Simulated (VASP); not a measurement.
Write the native input for VASP 6.6.1 that does the following.

```yaml
Task: single point
Functional: PBE
Potentials_or_basis: VASP PAW PBE potentials, release 64 (Mg)
Cutoff: 520 eV
k_mesh: 16 × 16 × 16
Occupations: fermi-dirac, width 0.05 eV
Spin: no spin polarisation
Dipole_correction: no
Further_INCAR_settings: ALGO = Normal; EDIFF = 1e-06; NBANDS = 9
```

The structure of Mg lies in POSCAR:

```
Mg
1.0
   -2.2786470153      2.2786470153      1.2388758165
    2.2786470153     -2.2786470153      1.2388758165
    2.2786470153      2.2786470153     -1.2388758165
Mg
2
Direct
   -0.3750000000     -0.1250000000     -0.2500000000
    0.3750000000      0.1250000000      0.2500000000
```

These files were run (other wordings do the same):

INCAR

```
SYSTEM = Mg
ALGO     = Normal         ! electronic algorithm
EDIFF    = 1E-6           ! SCF threshold, eV
ENCUT    = 520            ! plane-wave cutoff, eV
GGA      = PE             ! functional
ISIF     = 2              ! what is computed and relaxed
ISMEAR   = -1             ! smearing method
LASPH    = .True.         ! aspherical terms in the spheres
LCHARG   = .False.        ! write CHGCAR
LREAL    = .False.        ! projectors in reciprocal space
LWAVE    = .False.        ! write WAVECAR
NBANDS   = 9              ! bands
NELM     = 80             ! most SCF steps
PREC     = Accurate       ! precision mode
SIGMA    = 0.05           ! smearing width, eV
```

KPOINTS

```
k-points
0
Gamma
  16 16 16
  0 0 0
```

Potentials or basis: VASP PAW PBE potentials, release 64 (Mg).

Command:

```bash
$ cat potpaw_PBE.64/Mg/POTCAR > POTCAR
$ mpirun -np 1 vasp_std > vasp.out
```

Results of the run:

- Pressure: 67.9 GPa
- Band gap on the k mesh: zero (bands 2 and 3 overlap by 6.62 eV)

Caveat: the cell stands under pressure.

Wall time 74 s on 1 thread of Intel(R) Xeon(R) Platinum 8488C (Sapphire Rapids), with other jobs on the host, peak memory 0.21 GiB.
